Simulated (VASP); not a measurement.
Set up this calculation in VASP 6.6.1, as the native input.

- Task: single point
- Functional: PBEsol
- Potentials or basis: VASP PAW PBE potentials, release 64 (Au, Zn)
- Cutoff: 500 eV
- k mesh: 7 × 7 × 7
- Occupations: fermi-dirac, width 0.05 eV
- Spin: no spin polarisation
- Dipole correction: no
- Further INCAR settings: ALGO = Normal; EDIFF = 1e-06; NBANDS = 18

The structure of ZnAu lies in POSCAR:

```
ZnAu
1.0
    3.1470000000      0.0314700000      0.0000000000
    0.0314700000      3.1470000000      0.0000000000
    0.0000000000      0.0000000000      3.1470000000
Au Zn
1 1
Direct
    0.0000000000      0.0000000000      0.0000000000
    0.5000000000      0.5000000000      0.5000000000
```

One way to write it, as run:

INCAR

```
SYSTEM = ZnAu
PREC = Accurate ; ENCUT = 500
EDIFF = 1E-6 ; ISMEAR = -1
SIGMA = 0.05 ; LREAL = .False.
LASPH = .True. ; NELM = 120
ALGO = Normal ; ISIF = 2
LWAVE = .False. ; LCHARG = .False.
GGA = PS ; NBANDS = 18
GGA_COMPAT = .False.
```

KPOINTS

```
Automatic mesh
0
Gamma
  7 7 7
  0 0 0
```

Potentials or basis: VASP PAW PBE potentials, release 64 (Au, Zn).

Run with:

```sh
$ cat potpaw_PBE.64/Au/POTCAR potpaw_PBE.64/Zn/POTCAR > POTCAR
$ mpirun -np 1 vasp_std > vasp.out
```

It gave:

| Property | Result |
| --- | --- |
| Pressure | -2.5 GPa |
| Band gap on the k mesh | zero (an odd number of electrons rules out a gap without spin polarisation) |

Caveat: the PAW data sets were made with another functional, which shifts forces and pressure a little; spin-orbit coupling is left out, which moves the levels of the heavy elements.

It took 11 s on 1 thread of Intel(R) Xeon(R) Platinum 8488C (Sapphire Rapids), with other jobs on the host, peak memory 0.16 GiB.
